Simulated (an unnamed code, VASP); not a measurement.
# ScAl: VASP beside the unnamed code

```
Sc Al
1.0
     3.27146   -3.79822    0.00000
     3.27146    3.79822    0.00000
     0.00000    0.00000    3.14185
Sc Al
2 2
Direct
  0.22566 0.77434 0.50000
  0.77434 0.22566 0.50000
  0.71352 0.71352 0.00000
  0.28648 0.28648 0.00000
```

Alike in both runs: task single point; functional PBEsol; k mesh 10 × 10 × 14; occupations gaussian, width 0.1 eV; no spin polarisation.

|  | VASP | unnamed code |
| --- | --- | --- |
| version | VASP 6.6.1 | unnamed code |
| potentials or method | VASP PAW PBE potentials, release 64 (Sc_sv, Al), cutoff 520 eV | scalar-relativistic, plane waves, PAW |
| valence electrons in the cell | 28 | 28 |

```csv
,VASP,unnamed code,unnamed code less VASP
gap on the k mesh at the Fermi level (eV),none,none,-
pressure (GPa),-2.2,-2.3,-0.10
"traceless stress, the component that is largest in VASP (GPa)",0.07,0.07,-0.005
rms of the force components (eV/Å),0.007,0.007,-0.0004
```

VASP's potentials were made for PBE, not for PBEsol. Atom by atom the forces differ by 0.001 eV/Å (rms over components). A gap of «none» marks a metal or a gap that the smearing closes.

Time and hardware:

|  | VASP | unnamed code |
| --- | --- | --- |
| wall time | not given | 62 s |
| run on | 1 core | 1 thread |
| processor | Intel Xeon Platinum 8488C (Sapphire Rapids) | AMD EPYC 7R43 (Zen 3) |
| launch command | `mpirun -np 1 vasp_std > vasp.out` | `dft run input.yaml --threads 1 --pin off --max-ram 2560MiB --backend cpu --events-out ev --progress --plain --runs-dir out` |

Each run was timed once on a shared host, so it is rough. A run may also have computed things that aren't shown. The unnamed code was a development build. These times show the scale of the cost.
